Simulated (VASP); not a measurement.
# HfN in VASP: further runs

Runs on HfN. Level: LDA. Tasks: single point.

Everything below comes from runs of VASP 6.6.1. Logs are shortened: lines on timing, memory, paths and dates and some standing lists are left out, and cuts for length are marked.

**1. The cell of the first run**

The cell holds a slab with vacuum, 6 atoms: a = 3.159 Å, b = 3.159 Å, c = 20.468 Å, α = 90.00°, β = 90.00°, γ = 90.00°.

**2. Single point, LDA**

File INCAR:

```
SYSTEM = HfN
PREC = Accurate ; ENCUT = 520
EDIFF = 1E-6 ; ISMEAR = -1
SIGMA = 0.08 ; LREAL = .FALSE.
LASPH = .TRUE. ; NELM = 60
ALGO = Normal ; ISIF = 2
LWAVE = .FALSE. ; LCHARG = .TRUE.
LDIPOL = .TRUE. ; IDIPOL = 3
DIPOL = 0.5 0.5 0.500 ; GGA = CA
LELF = .TRUE. ; LVHAR = .TRUE.
LVACPOTAV = .TRUE. ; NBANDS = 32
```

File KPOINTS:

```
regular mesh
0
G
  13 13 1
  0 0 0
```

File POSCAR:

```
HfN
1.0
    3.1594338975      0.0000000000      0.0000000000
    0.0000000000      3.1594338975      0.0000000000
    0.0000000000      0.0000000000     20.4681000000
Hf N
3 3
Direct
    0.2500000000      0.2500000000      0.3908517579
    0.7500000000      0.7500000000      0.5000000000
    0.2500000000      0.2500000000      0.6091482421
    0.7500000000      0.7500000000      0.3908517579
    0.2500000000      0.2500000000      0.5000000000
    0.7500000000      0.7500000000      0.6091482421
```

Potentials or basis: VASP PAW LDA potentials, release 64 (Hf_pv, N).

Started as:

```console
> cat potpaw_LDA.64/Hf_pv/POTCAR potpaw_LDA.64/N/POTCAR > POTCAR
> mpirun -np 1 vasp_std > vasp.out
```

OUTCAR:

```text
SYSTEM = HfN
   PREC = Accurate
   ENCUT = 520
   EDIFF = 1E-6
   ISMEAR = -1
   LREAL = .FALSE.
   LASPH = .TRUE.
   NELM = 60
   ISIF = 2
   GGA = CA

 ion  position               nearest neighbor table
   1  0.250  0.250  0.391-   4 2.23   4 2.23   4 2.23   4 2.23   5 2.23   2 3.16   2 3.16   2 3.16
                             2 3.16
   2  0.750  0.750  0.500-   5 2.23   5 2.23   5 2.23   5 2.23   6 2.23   4 2.23   3 3.16   3 3.16
                             1 3.16   3 3.16   1 3.16   1 3.16   3 3.16   1 3.16
   3  0.250  0.250  0.609-   6 2.23   6 2.23   6 2.23   6 2.23   5 2.23   2 3.16   2 3.16   2 3.16
                             2 3.16
   4  0.750  0.750  0.391-   1 2.23   1 2.23   1 2.23   1 2.23   2 2.23
   5  0.250  0.250  0.500-   2 2.23   2 2.23   2 2.23   2 2.23   3 2.23   1 2.23
   6  0.750  0.750  0.609-   3 2.23   3 2.23   3 2.23   3 2.23   2 2.23

  LATTYP: Found a simple tetragonal cell.
 ALAT       =     3.1594338975
 C/A-ratio  =     6.4784074186

  Lattice vectors:

 A1 = (   3.1594338975,   0.0000000000,   0.0000000000)
 A2 = (   0.0000000000,   3.1594338975,   0.0000000000)
 A3 = (   0.0000000000,   0.0000000000,  20.4681000000)

Analysis of symmetry for initial positions (statically):
=====================================================================
 Subroutine PRICEL returns:
 Original cell was already a primitive cell.

 Routine SETGRP: Setting up the symmetry group for a
 simple tetragonal supercell.

 Subroutine GETGRP returns: Found 16 space group operations
 (whereof  4 operations were pure point group operations)
 out of a pool of 16 trial point group operations.

The static configuration has the point symmetry C_2v.
 The point group associated with its full space group is D_4h.

Analysis of symmetry for dynamics (positions and initial velocities):
=====================================================================
 Subroutine PRICEL returns:
 Original cell was already a primitive cell.

 Routine SETGRP: Setting up the symmetry group for a
 simple tetragonal supercell.

 Subroutine GETGRP returns: Found 16 space group operations
 (whereof  4 operations were pure point group operations)
 out of a pool of 16 trial point group operations.

The dynamic configuration has the point symmetry C_2v.
 The point group associated with its full space group is D_4h.

 Subroutine INISYM returns: Found 16 space group operations
 (whereof  4 operations are pure point group operations),
 and found     1 'primitive' translations

----------------------------------------------------------------------------------------

                                     Primitive cell

  volume of cell :     204.3130

  direct lattice vectors                    reciprocal lattice vectors
     3.159433898  0.000000000  0.000000000     0.316512398  0.000000000  0.000000000
     0.000000000  3.159433898  0.000000000     0.000000000  0.316512398  0.000000000
     0.000000000  0.000000000 20.468100000     0.000000000  0.000000000  0.048856513

  length of vectors
     3.159433898  3.159433898 20.468100000     0.316512398  0.316512398  0.048856513

  position of ions in fractional coordinates (direct lattice)
     0.250000000  0.250000000  0.390851758
     0.750000000  0.750000000  0.500000000
     0.250000000  0.250000000  0.609148242
     0.750000000  0.750000000  0.390851758
     0.250000000  0.250000000  0.500000000
     0.750000000  0.750000000  0.609148242

  ion indices of the primitive-cell ions
   primitive index   ion index
                 1           1
                 2           2
                 3           3
                 4           4
                 5           5
                 6           6

----------------------------------------------------------------------------------------

 KPOINTS: regular mesh

Automatic generation of k-mesh.
 Grid dimensions read from file:
 generate k-points for:   13   13    1

 Generating k-lattice:

  Cartesian coordinates                     Fractional coordinates (reciprocal lattice)
     0.024347108  0.000000000  0.000000000     0.076923077  0.000000000  0.000000000
     0.000000000  0.024347108  0.000000000     0.000000000  0.076923077  0.000000000
     0.000000000  0.000000000  0.048856513     0.000000000  0.000000000  1.000000000

  Length of vectors
     0.024347108  0.024347108  0.048856513

  Shift w.r.t. Gamma in fractional coordinates (k-lattice)
     0.000000000  0.000000000  0.000000000

 Subroutine IBZKPT returns following result:
 ===========================================

 Found     28 irreducible k-points:

 Following reciprocal coordinates:
            Coordinates               Weight
  0.000000  0.000000  0.000000      1.000000
  0.076923  0.000000  0.000000      4.000000
  0.153846  0.000000  0.000000      4.000000
  0.230769  0.000000  0.000000      4.000000
  0.307692  0.000000  0.000000      4.000000
  0.384615  0.000000  0.000000      4.000000
[... 16 lines left out ...]
  0.307692  0.307692  0.000000      4.000000
  0.384615  0.307692  0.000000      8.000000
 [... further k-points ...]
   k-points           NKPTS =     28   k-points in BZ     NKDIM =     28   number of bands    NBANDS=     32
   number of dos      NEDOS =    301   number of ions     NIONS =      6
   total plane-waves  NPLWV =  92160
   dimension x,y,z NGX =    24 NGY =   24 NGZ =  160
   dimension x,y,z NGXF=    48 NGYF=   48 NGZF=  320
   ions per type =               3   3
   NGX,Y,Z   is equivalent  to a cutoff of  12.63, 12.63, 13.00 a.u.
   NGXF,Y,Z  is equivalent  to a cutoff of  25.26, 25.26, 25.99 a.u.
 SYSTEM =  HfN
   PREC   = accura    normal or accurate (medium, high low for compatibility)
   ISTART =      0    job   : 0-new  1-cont  2-samecut
   ICHARG =      2    charge: 1-file 2-atom 10-const
   ISPIN  =      1    spin polarized calculation?
   LNONCOLLINEAR =      F non collinear calculations
   LSORBIT =      F    spin-orbit coupling
   LASPH  =      T    aspherical Exc in radial PAW
   ENCUT  =  520.0 eV  38.22 Ry    6.18 a.u.   5.87  5.87 38.06*2*pi/ulx,y,z
   NELM   =     60;   NELMIN=  2; NELMDL= -5     # of ELM steps
   EDIFF  = 0.1E-05   stopping-criterion for ELM
   LREAL  =      F    real-space projection
   EDIFFG = 0.1E-04   stopping-criterion for IOM
   NSW    =      0    number of steps for IOM
   IBRION =     -1    ionic relax: 0-MD 1-quasi-New 2-CG
   NFREE  =      0    steps in history (QN), initial steepest desc. (CG)
   ISIF   =      2    stress and relaxation
   ISYM   =      2    0-nonsym 1-usesym 2-fastsym
   POTIM  = 0.5000    time-step for ionic-motion
   TEBEG  =    0.0;   TEEND  =   0.0 temperature during run
   PSTRESS=    0.0 pullay stress
   NELECT =      45.0000    total number of electrons
   NUPDOWN=      -1.0000    fix difference up-down
   EMIN   =  10.00;   EMAX   =-10.00  energy-range for DOS
   EFERMI =   0.00;   METHOD = LEGACY
   ISMEAR =    -1;   SIGMA  =   0.08  broadening in eV -4-tet -1-fermi 0-gaus
   EFERMI_NEDOS =   21; number of points for ismear=-14 and -15
   IALGO  =     38    algorithm
   IMIX   =      4    mixing-type and parameters
     AMIX     =   0.40;   BMIX     =  1.00
     AMIX_MAG =   1.60;   BMIX_MAG =  1.00
  volume/ion in A,a.u.               =      34.05       229.80
  Fermi-wavevector in a.u.,A,eV,Ry     =   0.988660  1.868297 13.298996  0.977449
  Thomas-Fermi vector in A             =   2.120203
   LORBIT       =      0    0 simple, 1 ext, 2 COOP (PROOUT), +10 PAW based schemes
   GGA     = CA    functional components
   LHFCALC =     F    Hartree Fock is set to
   AEXX    =    0.0000 exact exchange contribution
   IVDW    =     0    specifies the selected vdW correction
   LEPSILON=     F    determine dielectric tensor
   LRPA    =     F    only Hartree local field effects (RPA)
 non-spin polarized calculation
  energy-cutoff  :      520.00
  volume of cell :      204.31
 maximum number of plane-waves:      5552
 NGX is ok and might be reduce to    24
   NGX = 11   NGY = 11   NGZ = 77

 number of electron      44.9999998 magnetization

 dipolmoment           0.000000      0.000000      0.000000 electrons x Angstroem

 Free energy of the ion-electron system (eV)
  ---------------------------------------------------
  ext. energy  EPLUGINS =         0.00000000
  ---------------------------------------------------
  free energy    TOTEN  =       -68.99526977 eV

  energy without entropy =      -68.94276623  energy(sigma->0) =      -68.96901800

 E-fermi :   0.7231     XC(G=0):  -5.5051

 val. band max:        0.7193063254   @ k =   0.1538   0.0000   0.0000
 cond. band min:       0.7263771386   @ k =   0.2308   0.0769   0.0000
 fundamental gap:      0.0070708132
 Fermi energy:         0.7231162849

 k-point     1 :       0.0000    0.0000    0.0000
  band No.  band energies     occupation
      1     -31.1732      2.00000
      2     -31.0596      2.00000
      3     -30.5975      2.00000
      4     -30.5975      2.00000
      5     -30.5548      2.00000
      6     -30.5548      2.00000
[... 24 lines left out ...]
     31       3.4675      0.00000
     32       3.4681      0.00000

 k-point     2 :       0.0769    0.0000    0.0000
  band No.  band energies     occupation
      1     -31.1656      2.00000
      2     -31.0651      2.00000
      3     -30.6284      2.00000
      4     -30.6065      2.00000
      5     -30.5912      2.00000
      6     -30.5506      2.00000
[... 24 lines left out ...]
     31       3.5114      0.00000
     32       3.5698      0.00000
[... 733 lines left out ...]
     31       4.8118      0.00000
     32       4.8164      0.00000

 k-point    24 :       0.3846    0.3077    0.0000
  band No.  band energies     occupation
      1     -31.1003      2.00000
      2     -31.0316      2.00000
      3     -31.0187      2.00000
      4     -30.9558      2.00000
      5     -30.8921      2.00000
      6     -30.8533      2.00000
[... 24 lines left out ...]
     31       5.0838      0.00000
     32       5.3646      0.00000

 [... further k-points ...]

------------------------ aborting loop because EDIFF is reached ----------------------------------------

  FORCE on cell =-STRESS in cart. coord.  units (eV):
  Direction    XX          YY          ZZ          XY          YZ          ZX
  --------------------------------------------------------------------------------------
  -------------------------------------------------------------------------------------
  Total       -6.9826262     -6.9826262     -3.0814204     -0.0000000      0.0000000      0.0000000
  in kB      -54.7561997    -54.7561997    -24.1638128     -0.0000000      0.0000000      0.0000000
  external PRESSURE =     -44.5587374 kB  Pullay stress =       0.0000000 kB

 VOLUME and BASIS-vectors are now :
 -----------------------------------------------------------------------------
  energy-cutoff  :      520.00
  volume of cell :      204.31
      direct lattice vectors                 reciprocal lattice vectors
     3.159433898  0.000000000  0.000000000     0.316512398  0.000000000  0.000000000
     0.000000000  3.159433898  0.000000000     0.000000000  0.316512398  0.000000000
     0.000000000  0.000000000 20.468100000     0.000000000  0.000000000  0.048856513

 POSITION                                       TOTAL-FORCE (eV/Angst)
 -----------------------------------------------------------------------------------
      0.78986      0.78986      7.99999         0.000000      0.000000      1.538104
      2.36958      2.36958     10.23405        -0.000000     -0.000000      0.000000
      0.78986      0.78986     12.46811        -0.000000      0.000000     -1.538104
      2.36958      2.36958      7.99999         0.000000     -0.000000     -0.858818
      0.78986      0.78986     10.23405        -0.000000      0.000000      0.000000
      2.36958      2.36958     12.46811        -0.000000     -0.000000      0.858818
 -----------------------------------------------------------------------------------
    total drift:                                0.000000      0.000000      0.000000

  FREE ENERGIE OF THE ION-ELECTRON SYSTEM (eV)
  ---------------------------------------------------
  free  energy   TOTEN  =       -68.9952697698 eV

  energy  without entropy=      -68.9427662264  energy(sigma->0) =      -68.96901800

 vacuum level on the upper side and lower side of the slab         3.983         3.983
```

It took 4.5 min on 1 thread of Intel Xeon Platinum 8488C (Sapphire Rapids), shared host; peak memory 0.32 GiB.

What came out:

* Free energy: -68.9953 eV
* Largest force: 1.538 eV/Å
* Band gap on the k mesh: zero (an odd number of electrons rules out a gap without spin polarisation)

Forces on the atoms (eV/Å):
```
Hf   0.000  0.000  1.538
Hf   0.000  0.000  0.000
Hf   0.000  0.000 -1.538
N    0.000  0.000 -0.859
N    0.000  0.000  0.000
N    0.000  0.000  0.859
```

Levels at points of the mesh, in eV from the Fermi level:
| k point | band 18 | band 19 | band 20 | band 21 | band 22 | band 23 | band 24 | band 25 | band 26 | band 27 |
| --- | --- | --- | --- | --- | --- | --- | --- | --- | --- | --- |
| (0.00, 0.00, 0.00) | -3.55 | -3.14 | -3.14 | -2.69 | -2.69 | -2.33 | -1.03 | -0.64 | 0.64 | 0.68 |

Caveat: spin-orbit coupling is left out, which moves the levels of the heavy elements.

**3. Single point, LDA**

File INCAR:

```
PREC = Accurate
ENCUT = 520
EDIFF = 1E-6
ISMEAR = -1
SIGMA = 0.08
LREAL = F
LASPH = T
NELM = 80
ALGO = Normal
ISIF = 2
LWAVE = F
LCHARG = T
LDIPOL = T
IDIPOL = 3
DIPOL = 0.5 0.5 0.500
LELF = T
LVHAR = T
LVACPOTAV = T
NBANDS = 32
```

File KPOINTS:

```
Automatic mesh
0
Gamma
  13 13 1
```

POSCAR is that of step 2.

Potentials or basis: VASP PAW LDA potentials, release 64 (Hf_pv, N).

Started as:

```console
> cat potpaw_LDA.64/Hf_pv/POTCAR potpaw_LDA.64/N/POTCAR > POTCAR
> mpirun -np 1 vasp_std > vasp.out
```

It took 4.2 min on 1 thread of Intel Xeon Platinum 8488C (Sapphire Rapids), shared host; peak memory 0.32 GiB.

The run converged. Its results:

| Property | Result |
| --- | --- |
| Free energy | -68.9953 eV |
| Largest force | 1.538 eV/Å |
| Band gap on the k mesh | zero (an odd number of electrons rules out a gap without spin polarisation) |

Forces in eV/Å, atoms in the order of the input:
```
Hf   0.000  0.000  1.538
Hf   0.000  0.000  0.000
Hf   0.000  0.000 -1.538
N    0.000  0.000 -0.859
N    0.000  0.000  0.000
N    0.000  0.000  0.859
```

Levels at points of the mesh, in eV from the Fermi level:
```tsv
k point	band 20	band 21	band 22	band 23	band 24	band 25
(0.00, 0.00, 0.00)	-3.14	-2.69	-2.69	-2.33	-1.03	-0.64
```

Caveat: spin-orbit coupling is left out, which moves the levels of the heavy elements.

**4. Single point, LDA**

File INCAR:

```
SYSTEM = HfN
  ALGO = Normal
  DIPOL = 0.5 0.5 0.500
  EDIFF = 1E-6
  ENCUT = 520
  GGA = CA
  IDIPOL = 3
  ISIF = 2
  ISMEAR = -1
  LASPH = .TRUE.
  LCHARG = .FALSE.
  LDIPOL = .TRUE.
  LREAL = .FALSE.
  LWAVE = .FALSE.
  NBANDS = 32
  NELM = 60
  PREC = Accurate
  SIGMA = 0.08
```

File KPOINTS:

```
k-points
0
G
  13 13 1
  0 0 0
```

File POSCAR:

```
HfN
1.0
    3.1594338975      0.0000000000      0.0000000000
    0.0000000000      3.1594338975      0.0000000000
    0.0000000000      0.0000000000     20.4681000000
Hf N
3 3
Direct
    0.2500000000      0.2500000000      0.3967978346
    0.7500000000      0.7500000000      0.4999999967
    0.2500000000      0.2500000000      0.6032021721
    0.7500000000      0.7500000000      0.3870498990
    0.2500000000      0.2500000000      0.5000000025
    0.7500000000      0.7500000000      0.6129500951
```

Started as:

```console
> cat potpaw_LDA.64/Hf_pv/POTCAR potpaw_LDA.64/N/POTCAR > POTCAR
> mpirun -np 1 vasp_std > vasp.out
```

Wall time 3.2 min (1 thread of Intel Xeon Platinum 8488C (Sapphire Rapids), shared host); peak memory 0.32 GiB.

It converged, with:

| Quantity | Value |
| --- | --- |
| Free energy | -69.2809 eV |
| Largest force | 0.047 eV/Å |
| Band gap on the k mesh | zero (an odd number of electrons rules out a gap without spin polarisation) |

Forces in eV/Å, atoms in the order of the input:
```
Hf   0.000  0.000  0.024
Hf   0.000  0.000  0.000
Hf   0.000  0.000 -0.024
N    0.000  0.000  0.047
N    0.000  0.000  0.000
N    0.000  0.000 -0.047
```

Levels at points of the mesh, in eV from the Fermi level:
```
           k point  band 21  band 22  band 23  band 24  band 25  band 26
(0.00, 0.00, 0.00)    -2.57    -2.57    -2.22    -0.70    -0.05     0.25
```

Caveat: spin-orbit coupling is left out, which moves the levels of the heavy elements.

The gap in the log of VASP goes by the Fermi energy; the results here count the filled bands.